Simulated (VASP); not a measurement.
Here is a VASP 6.6.1 calculation.

Contents of INCAR:

```
PREC = Accurate
ENCUT = 520
EDIFF = 1E-7
ISMEAR = 0
SIGMA = 0.1
LREAL = False
LASPH = True
NELM = 60
ALGO = Normal
ISIF = 2
LWAVE = False
LCHARG = False
LDIPOL = True
IDIPOL = 3
DIPOL = 0.5 0.5 0.694
GGA = PE
IVDW = 12
NBANDS = 12
```

The input KPOINTS:

```
Automatic mesh
0
Gamma
  3 3 1
```

File POSCAR:

```
N
1.0
    8.0601468051      0.0000000000      0.0000000000
   -4.0300734025      6.9802918914      0.0000000000
    0.0000000000      0.0000000000     22.1131764426
N
2
Direct
    0.1177175712      0.3585460423      0.6903773557
    0.2013733212      0.2861692966      0.6981189800
```

Potentials or basis: VASP PAW PBE potentials, release 64 (N).

Launch:

```bash
$ cat potpaw_PBE.64/N/POTCAR > POTCAR
$ mpirun -np 1 vasp_std > vasp.out
```

(1) Estimate the gap between the frontier levels.

(2) Estimate the dispersion energy per atom.

(3) Estimate the largest force.

## Answers

(1) 8.18 eV, indirect (the least direct gap lies 0.4 meV higher).

(2) -0.006 eV.

(3) 1.526 eV/Å.

Caveat: the standard files for N, O and F lose accuracy on very short bonds.

The PBE+D3(BJ) single point behind this (2 atoms in its input) took 2.6 min (wall time) on one MPI rank of Intel Xeon Platinum 8375C (Ice Lake). The host was shared with other jobs, which can slow a run.
